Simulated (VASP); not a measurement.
Here is a VASP 6.6.1 calculation.

The input POSCAR:

```
Sr2LuNiO6
1.0
    0.0000000000      5.7590870000      0.0000000000
    5.7590870000      0.0000000000      0.0000000000
    2.8795430000      2.8795430000     -4.1003610000
O Lu Sr Ni
6 1 2 1
Direct
    0.2270000000      0.2890000000      0.0000000000
    0.2890000000      0.7730000000      0.0000000000
    0.7730000000      0.7110000000      0.0000000000
    0.7110000000      0.2270000000      0.0000000000
    0.2550000000      0.2550000000      0.4900000000
    0.7450000000      0.7450000000      0.5100000000
    0.5000000000      0.5000000000      0.0000000000
    0.7500000000      0.2500000000      0.5000000000
    0.2500000000      0.7500000000      0.5000000000
    0.0000000000      0.0000000000      0.0000000000
```

Contents of INCAR.step1:

```
PREC = Accurate
ENCUT = 520
ISMEAR = -1
SIGMA = 0.1
LREAL = F
LASPH = T
NELM = 100
NBANDS = 56
GGA = PE
ALGO = Normal
EDIFF = 1E-4
LWAVE = T
LCHARG = F
```

INCAR.step2

```
PREC = Accurate
ENCUT = 520
EDIFF = 1E-6
ISMEAR = -1
SIGMA = 0.1
LREAL = F
LASPH = T
NELM = 100
ALGO = Normal
ISIF = 2
LWAVE = F
LCHARG = F
METAGGA = R2SCAN
LMIXTAU = T
NBANDS = 56
ISTART = 1
```

File KPOINTS:

```
Automatic mesh
0
Gamma
  5 5 5
```

Potentials or basis: VASP PAW PBE potentials, release 64 (O, Lu, Sr_sv, Ni).

Run with:

```bash
$ cat potpaw_PBE.64/O/POTCAR potpaw_PBE.64/Lu/POTCAR potpaw_PBE.64/Sr_sv/POTCAR potpaw_PBE.64/Ni/POTCAR > POTCAR
$ cp INCAR.step1 INCAR
$ mpirun -np 1 vasp_std > vasp.out
$ cp INCAR.step2 INCAR
$ mpirun -np 1 vasp_std > vasp.out
```

(1) Predict the largest force.

(2) Estimate the pressure.

## Answers

(1) 4.630 eV/Å.

(2) -2.1 GPa.

Caveat: the PAW data sets were made with another functional, which shifts forces and pressure a little; an odd number of electrons without spin polarisation forces a metal; a magnetic or distorted state may lie lower; the run has no spin polarisation.

The r2SCAN single point behind this (10 atoms in its input) took 23 min (wall time) on one MPI rank of AMD EPYC 7R43 (Zen 3). The host was shared with other jobs, which can slow a run.
